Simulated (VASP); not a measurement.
# YSe: single point with LDA

YSe:

```
CELL_PARAMETERS angstrom
0.00000 2.95047 2.95047
2.87500 0.07547 2.87500
2.87500 2.87500 0.07547
ATOMIC_POSITIONS crystal
Y 0.00000 0.00000 0.00000
Se 0.50000 0.50000 0.50000
```

This cell differs from its parent crystal: strain +0.0525 x Voigt [0, 0, 0, 1, 0, 0].

```yaml
Program: VASP 6.6.1
Task: single point
Functional: LDA
Potentials_or_basis: VASP PAW LDA potentials, release 64 (Y_sv, Se)
Cutoff: 520 eV
k_mesh: 14 × 14 × 14
Occupations: gaussian, width 0.15 eV
Spin: no spin polarisation
```

| Property | Result |
| --- | --- |
| Pressure | -4.5 GPa |
| Band gap on the k mesh | zero (an odd number of electrons rules out a gap without spin polarisation) |

Stress tensor (GPa, compression positive):
```
-4.52  0.00  0.00
 0.00 -4.44 -0.80
 0.00 -0.80 -4.44
```

Levels at points of the mesh, in eV from the Fermi level:
```csv
k point,band 7,band 8,band 9,band 10,band 11,band 12
"(0.00, 0.00, 0.00)",-2.96,-2.81,-0.44,-0.28,0.04,0.56
"(0.50, 0.00, 0.00)",-4.80,-4.57,1.83,1.84,2.34,2.40
"(0.00, 0.50, 0.00)",-5.00,-4.80,1.68,2.16,2.16,2.71
"(0.50, 0.50, 0.00)",-3.81,-3.81,-2.11,1.61,2.24,3.10
"(0.00, 0.50, 0.50)",-4.00,-3.60,-2.11,1.66,2.37,3.11
```

Run time: 4 min on 1 thread of Oxide Virtual Turin-like Processor, on a shared host, peak memory 0.44 GiB.

Caveat: the cell differs from its parent crystal (strain +0.0525 x Voigt [0, 0, 0, 1, 0, 0]); the cell stands under tension; an odd number of electrons without spin polarisation forces a metal; a magnetic or distorted state may lie lower.
